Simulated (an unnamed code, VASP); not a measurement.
## Two plane-wave programs on C

INCAR

```
SYSTEM = C
ALGO     = Normal         ! electronic algorithm
EDIFF    = 1E-7           ! SCF threshold, eV
ENCUT    = 520            ! plane-wave cutoff, eV
GGA      = CA             ! functional
ISIF     = 2              ! what is computed and relaxed
ISMEAR   = 1              ! smearing method
LASPH    = .True.         ! aspherical terms in the spheres
LCHARG   = .False.        ! write CHGCAR
LREAL    = .False.        ! projectors in reciprocal space
LWAVE    = .False.        ! write WAVECAR
NBANDS   = 16             ! bands
NELM     = 60             ! most SCF steps
PREC     = Accurate       ! precision mode
SIGMA    = 0.6            ! smearing width, eV
```

KPOINTS

```
k-points
0
Gamma
  15 15 5
  0 0 0
```

POSCAR

```
C
1.0
    2.4449954633      0.0000000000      0.0000000000
   -1.2224977317      2.1174281834      0.0000000000
    0.0000000000      0.0000000000      6.6104633561
C
4
Direct
    1.0000000000      1.0000000000      0.2500000000
    0.0000000000      0.0000000000      0.7500000000
    0.3333333333      0.6666666667      0.2500000000
    0.6666666667      0.3333333333      0.7500000000
```

Input for the unnamed code:

```yaml
crystal:
  lattice:
    - [2.4449954633, 0.0, 0.0]
    - [-1.2224977317, 2.1174281834, 0.0]
    - [0.0, 0.0, 6.6104633561]
  atoms:
    - { symbol: C, position: [1.0, 1.0, 0.25] }
    - { symbol: C, position: [0.0, 0.0, 0.75] }
    - { symbol: C, position: [0.3333333333, 0.6666666667, 0.25] }
    - { symbol: C, position: [0.6666666667, 0.3333333333, 0.75] }
hamiltonian:
  xc: lda
  pseudopotentials:
    kind: paw
    paw:
      C: "pseudopotentials/C.paw"
basis:
  ecutwfc: 420
  fft_grid_basis: typed
kpoints:
  mp_grid: { grid: [15, 15, 5], shift: [0, 0, 0] }
magnetization:
  spin_polarized: false
scf:
  occupations: { method: cold, width: 0.6 }
  lower_state_search: "off"
output:
  stress: true
```

Alike in both runs: task single point; functional LDA; k mesh 15 × 15 × 5; no spin polarisation.

|  | VASP | unnamed code |
| --- | --- | --- |
| version | VASP 6.6.1 | unnamed code |
| potentials or method | VASP PAW LDA potentials, release 64 (C), cutoff 520 eV | plane waves (420 eV) with PAW, scalar-relativistic |
| occupations | methfessel-paxton of order 1, width 0.6 eV | cold, width 0.6 eV |
| valence electrons in the cell | 16 | 16 |

```csv
,VASP,unnamed code,unnamed code less VASP
pressure (GPa),0.8,0.0,-0.84
"traceless stress, the component that is largest in VASP (GPa)",-0.77,0.22,+0.988
```

LDA's correlation is that of Perdew and Zunger in VASP and of Perdew and Wang (1992) in the unnamed code.

How long it took:

|  | unnamed code | VASP |
| --- | --- | --- |
| wall time | 0.88 s | not given |
| run on | 2 threads | 1 core |
| processor | Arm Neoverse V1 | Intel Xeon 8259CL |
| launch command | `dft run input.yaml --threads 2 --pin off --max-ram 5120MiB --backend cpu --events-out ev --progress --plain --runs-dir out` | `mpirun -np 1 vasp_std > vasp.out` |

Each run was timed once on a shared host, so it is rough. A time includes anything else that the run computed. The unnamed code was a development build.
